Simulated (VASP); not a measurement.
# GaP (R3m) in VASP: further runs

The runs below take GaP through single point, with PBEsol.

Program: VASP 6.6.1. These are calculated values, not measurements. Logs are shortened: lines on timing, memory, paths and dates and some standing lists are left out, and cuts for length are marked.

## 1. The cell of the first run

The structure is trigonal, space group R3m (No. 160). Conventional cell: a = 3.788 Å, b = 3.788 Å, c = 9.487 Å, α = 90.00°, β = 90.00°, γ = 120.00°. Within 3.1 Å of Ga (site symmetry 3m) lie 4 P at 2.33 to 2.35 Å. Within 3.1 Å of P (site symmetry 3m) lie 4 Ga at 2.33 to 2.35 Å.

## 2. Single point, PBEsol

Input file INCAR:

```
SYSTEM = GaP
ALGO = Normal
EDIFF = 1E-6
ENCUT = 500
GGA = PS
GGA_COMPAT = .FALSE.
ISIF = 2
ISMEAR = 0
LASPH = .TRUE.
LCHARG = .TRUE.
LELF = .TRUE.
LREAL = .FALSE.
LVHAR = .TRUE.
LWAVE = .FALSE.
NBANDS = 16
NELM = 120
PREC = Accurate
SIGMA = 0.01
```

Input file KPOINTS:

```
k-points
0
G
  6 6 6
  0 0 0
```

Input file POSCAR:

```
GaP
1.0
    0.0400713935      2.7185078766      2.7185078766
    2.7185078766      0.0400713935      2.7185078766
    2.7185078766      2.7185078766      0.0400713935
Ga P
1 1
Direct
    0.0010655710      0.0010655710      0.0010655710
    0.2489344290      0.2489344290      0.2489344290
```

Potentials or basis: VASP PAW PBE potentials, release 64 (Ga_d, P).

On the command line:

```
$ cat potpaw_PBE.64/Ga_d/POTCAR potpaw_PBE.64/P/POTCAR > POTCAR
$ mpirun -np 1 vasp_std > vasp.out
```

OUTCAR:

```text
SYSTEM = GaP
   EDIFF = 1E-6
   ENCUT = 500
   GGA = PS
   ISIF = 2
   ISMEAR = 0
   LASPH = .TRUE.
   LREAL = .FALSE.
   NELM = 120
   PREC = Accurate

 ion  position               nearest neighbor table
   1  0.001  0.001  0.001-   2 2.33   2 2.33   2 2.33   2 2.35
   2  0.249  0.249  0.249-   1 2.33   1 2.33   1 2.33   1 2.35

  LATTYP: Found a trigonal (rhomboedric) cell.
 ALAT       =     3.8447595330
 COS(alpha) =     0.5146843023

  Lattice vectors:

 A1 = (   0.0400713935,   2.7185078766,   2.7185078766)
 A2 = (   2.7185078766,   0.0400713935,   2.7185078766)
 A3 = (   2.7185078766,   2.7185078766,   0.0400713935)

Analysis of symmetry for initial positions (statically):
=====================================================================
 Subroutine PRICEL returns:
 Original cell was already a primitive cell.

 Routine SETGRP: Setting up the symmetry group for a
 trigonal (rhombohedral) supercell.

 Subroutine GETGRP returns: Found  6 space group operations
 (whereof  6 operations were pure point group operations)
 out of a pool of 12 trial point group operations.

The static configuration has the point symmetry C_3v.

Analysis of symmetry for dynamics (positions and initial velocities):
=====================================================================
 Subroutine PRICEL returns:
 Original cell was already a primitive cell.

 Routine SETGRP: Setting up the symmetry group for a
 trigonal (rhombohedral) supercell.

 Subroutine GETGRP returns: Found  6 space group operations
 (whereof  6 operations were pure point group operations)
 out of a pool of 12 trial point group operations.

The dynamic configuration has the point symmetry C_3v.

 Subroutine INISYM returns: Found  6 space group operations
 (whereof  6 operations are pure point group operations),
 and found     1 'primitive' translations

----------------------------------------------------------------------------------------

                                     Primitive cell

  volume of cell :      39.2927

  direct lattice vectors                    reciprocal lattice vectors
     0.040071393  2.718507877  2.718507877    -0.188041828  0.185310314  0.185310314
     2.718507877  0.040071393  2.718507877     0.185310314 -0.188041828  0.185310314
     2.718507877  2.718507877  0.040071393     0.185310314  0.185310314 -0.188041828

  length of vectors
     3.844759533  3.844759533  3.844759533     0.322551631  0.322551631  0.322551631

  position of ions in fractional coordinates (direct lattice)
     0.001065571  0.001065571  0.001065571
     0.248934429  0.248934429  0.248934429

  ion indices of the primitive-cell ions
   primitive index   ion index
[... 71 lines left out ...]
   LASPH  =      T    aspherical Exc in radial PAW
   ENCUT  =  500.0 eV  36.75 Ry    6.06 a.u.   7.01  7.01  7.01*2*pi/ulx,y,z
   NELM   =    120;   NELMIN=  2; NELMDL= -5     # of ELM steps
   EDIFF  = 0.1E-05   stopping-criterion for ELM
   LREAL  =      F    real-space projection
   EDIFFG = 0.1E-04   stopping-criterion for IOM
   NSW    =      0    number of steps for IOM
   IBRION =     -1    ionic relax: 0-MD 1-quasi-New 2-CG
   NFREE  =      0    steps in history (QN), initial steepest desc. (CG)
   ISIF   =      2    stress and relaxation
   ISYM   =      2    0-nonsym 1-usesym 2-fastsym
   POTIM  = 0.5000    time-step for ionic-motion
   TEBEG  =    0.0;   TEEND  =   0.0 temperature during run
   PSTRESS=    0.0 pullay stress
   NELECT =      18.0000    total number of electrons
   NUPDOWN=      -1.0000    fix difference up-down
   EMIN   =  10.00;   EMAX   =-10.00  energy-range for DOS
   EFERMI =   0.00;   METHOD = LEGACY
   ISMEAR =     0;   SIGMA  =   0.01  broadening in eV -4-tet -1-fermi 0-gaus
   EFERMI_NEDOS =   21; number of points for ismear=-14 and -15
   IALGO  =     38    algorithm
   IMIX   =      4    mixing-type and parameters
     AMIX     =   0.40;   BMIX     =  1.00
     AMIX_MAG =   1.60;   BMIX_MAG =  1.00
  volume/ion in A,a.u.               =      19.65       132.58
  Fermi-wavevector in a.u.,A,eV,Ry     =   1.262006  2.384846 21.669456  1.592660
  Thomas-Fermi vector in A             =   2.395437
   LORBIT       =      0    0 simple, 1 ext, 2 COOP (PROOUT), +10 PAW based schemes
   GGA     = PS    functional components
   LHFCALC =     F    Hartree Fock is set to
   AEXX    =    0.0000 exact exchange contribution
   IVDW    =     0    specifies the selected vdW correction
   LEPSILON=     F    determine dielectric tensor
   LRPA    =     F    only Hartree local field effects (RPA)
 non-spin polarized calculation
 Gauss-broadening in eV      SIGMA  =   0.01
  energy-cutoff  :      500.00
  volume of cell :       39.29
 maximum number of plane-waves:      1013
   NGX = 13   NGY = 13   NGZ = 13

 number of electron      17.9999997 magnetization

 Free energy of the ion-electron system (eV)
  ---------------------------------------------------
  ext. energy  EPLUGINS =         0.00000000
  ---------------------------------------------------
  free energy    TOTEN  =        -9.89472087 eV

  energy without entropy =       -9.89472087  energy(sigma->0) =       -9.89472087

 E-fermi :   4.9919     XC(G=0): -10.1547

 val. band max:        4.9500541074   @ k =   0.0000   0.0000   0.0000
 cond. band min:       6.2790658919   @ k =   0.5000   0.5000  -0.0000
 fundamental gap:      1.3290117845
 Fermi energy:         4.9919178369

 k-point     1 :       0.0000    0.0000    0.0000
  band No.  band energies     occupation
      1      -9.7190      2.00000
      2      -9.7190      2.00000
      3      -9.7182      2.00000
      4      -9.6089      2.00000
      5      -9.6089      2.00000
      6      -7.8695      2.00000
[... 433 lines left out ...]
      3      -9.6523      2.00000
      4      -9.6322      2.00000
      5      -9.5942      2.00000
      6      -4.6444      2.00000
[... 8 lines left out ...]
     15      16.8848      0.00000
     16      18.6680      0.00000

 [... further k-points ...]
[... 5 lines left out ...]
  --------------------------------------------------------------------------------------
  -------------------------------------------------------------------------------------
  Total        0.4932717      0.4932717      0.4932717     -0.2555501     -0.2555501     -0.2555501
  in kB       20.1133515     20.1133515     20.1133515    -10.4201562    -10.4201562    -10.4201562
  external PRESSURE =      20.1133515 kB  Pullay stress =       0.0000000 kB

 VOLUME and BASIS-vectors are now :
 -----------------------------------------------------------------------------
  energy-cutoff  :      500.00
  volume of cell :       39.29
      direct lattice vectors                 reciprocal lattice vectors
     0.040071393  2.718507877  2.718507877    -0.188041828  0.185310314  0.185310314
     2.718507877  0.040071393  2.718507877     0.185310314 -0.188041828  0.185310314
     2.718507877  2.718507877  0.040071393     0.185310314  0.185310314 -0.188041828

 POSITION                                       TOTAL-FORCE (eV/Angst)
 -----------------------------------------------------------------------------------
      0.00584      0.00584      0.00584        -0.000573     -0.000573     -0.000573
      1.36344      1.36344      1.36344         0.000573      0.000573      0.000573
 -----------------------------------------------------------------------------------
    total drift:                               -0.000330     -0.000330     -0.000331

  FREE ENERGIE OF THE ION-ELECTRON SYSTEM (eV)
  ---------------------------------------------------
  free  energy   TOTEN  =        -9.8947208719 eV

  energy  without entropy=       -9.8947208719  energy(sigma->0) =       -9.89472087
```

OSZICAR:

```text
N       E                     dE             d eps       ncg     rms          rms(c)
DAV:   1     0.796744923737E+02    0.79674E+02   -0.88853E+03  1048   0.159E+03
DAV:   2    -0.410785001529E+01   -0.83782E+02   -0.79346E+02  1216   0.308E+02
DAV:   3    -0.100947320101E+02   -0.59869E+01   -0.59688E+01  1184   0.646E+01
DAV:   4    -0.101953061696E+02   -0.10057E+00   -0.10054E+00  1376   0.906E+00
DAV:   5    -0.101972204594E+02   -0.19143E-02   -0.19143E-02  1192   0.111E+00    0.428E+00
DAV:   6    -0.993944526780E+01    0.25778E+00   -0.35759E-01  1624   0.118E+01    0.272E+00
DAV:   7    -0.989732421450E+01    0.42121E-01   -0.87555E-02  1472   0.234E+00    0.101E+00
DAV:   8    -0.989452772463E+01    0.27965E-02   -0.12588E-02  1192   0.132E+00    0.194E-01
DAV:   9    -0.989467498924E+01   -0.14726E-03   -0.10706E-03  1480   0.444E-01    0.667E-02
DAV:  10    -0.989469465770E+01   -0.19668E-04   -0.65651E-05  1488   0.855E-02    0.291E-02
DAV:  11    -0.989472096566E+01   -0.26308E-04   -0.26571E-05  1144   0.543E-02    0.668E-03
DAV:  12    -0.989472087192E+01    0.93736E-07   -0.11904E-06  1000   0.133E-02
   1 F= -.98947209E+01 E0= -.98947209E+01  d E =-.127840E-11
```

Wall time 23 s (1 thread of Intel Xeon 8259CL, shared host); peak memory 0.16 GiB.

What came out:

```
Free energy            : -9.8947 eV
Pressure               : 2.0 GPa
Band gap on the k mesh : 1.33 eV (least direct gap 1.89 eV)
```

Levels at points of the mesh, in eV from the valence-band top:
| k point | band 6 | band 7 | band 8 | band 9 | band 10 | band 11 | band 12 | band 13 |
| --- | --- | --- | --- | --- | --- | --- | --- | --- |
| (0.00, 0.00, 0.00) | -12.82 | -0.19 | 0.00 | 0.00 | 1.89 | 3.61 | 3.84 | 3.84 |
| (0.50, 0.00, 0.00) | -10.59 | -6.92 | -1.33 | -1.22 | 1.53 | 4.49 | 4.58 | 8.03 |
| (0.50, 0.50, 0.00) | -9.67 | -7.02 | -2.98 | -2.79 | 1.33 | 1.67 | 10.65 | 10.66 |
| (0.50, 0.50, 0.50) | -10.73 | -6.99 | -1.12 | -1.12 | 1.84 | 4.69 | 4.69 | 8.18 |

Caveat: the PAW data sets were made with another functional, which shifts forces and pressure a little.

## 3. Single point, PBEsol

Input file INCAR:

```
ALGO     = Normal         # electronic algorithm
EDIFF    = 1E-6           # SCF threshold, eV
ENCUT    = 500            # plane-wave cutoff, eV
GGA      = PS             # functional
GGA_COMPAT= False        
ISIF     = 2              # what is computed and relaxed
ISMEAR   = 0              # smearing method
LASPH    = True           # aspherical terms in the spheres
LCHARG   = True           # write CHGCAR
LELF     = True           # ELF
LREAL    = False          # projectors in reciprocal space
LVHAR    = True         
LWAVE    = False          # write WAVECAR
NBANDS   = 16             # bands
NELM     = 120            # most SCF steps
PREC     = Accurate       # precision mode
SIGMA    = 0.01           # smearing width, eV
```

Input file KPOINTS:

```
k-points
0
Gamma
  6 6 6
```

POSCAR is that of step 2.

Potentials or basis: VASP PAW PBE potentials, release 64 (Ga_d, P).

On the command line:

```
$ cat potpaw_PBE.64/Ga_d/POTCAR potpaw_PBE.64/P/POTCAR > POTCAR
$ mpirun -np 1 vasp_std > vasp.out
```

It took 23 s on 1 thread of Intel Xeon 8259CL, shared host; peak memory 0.16 GiB.

The run converged. Its results:

| Item | Value |
| --- | --- |
| Free energy | -9.8947 eV |
| Pressure | 2.0 GPa |
| Band gap on the k mesh | 1.33 eV (least direct gap 1.89 eV) |

Stress tensor (GPa, compression positive):
```
 2.01 -1.04 -1.04
-1.04  2.01 -1.04
-1.04 -1.04  2.01
```

Levels at points of the mesh, in eV from the valence-band top:
```tsv
k point	band 7	band 8	band 9	band 10	band 11	band 12
(0.00, 0.00, 0.00)	-0.19	0.00	0.00	1.89	3.61	3.84
(0.50, 0.00, 0.00)	-6.92	-1.33	-1.22	1.53	4.49	4.58
(0.50, 0.50, 0.00)	-7.02	-2.98	-2.79	1.33	1.67	10.65
(0.50, 0.50, 0.50)	-6.99	-1.12	-1.12	1.84	4.69	4.69
```

Caveat: the PAW data sets were made with another functional, which shifts forces and pressure a little.
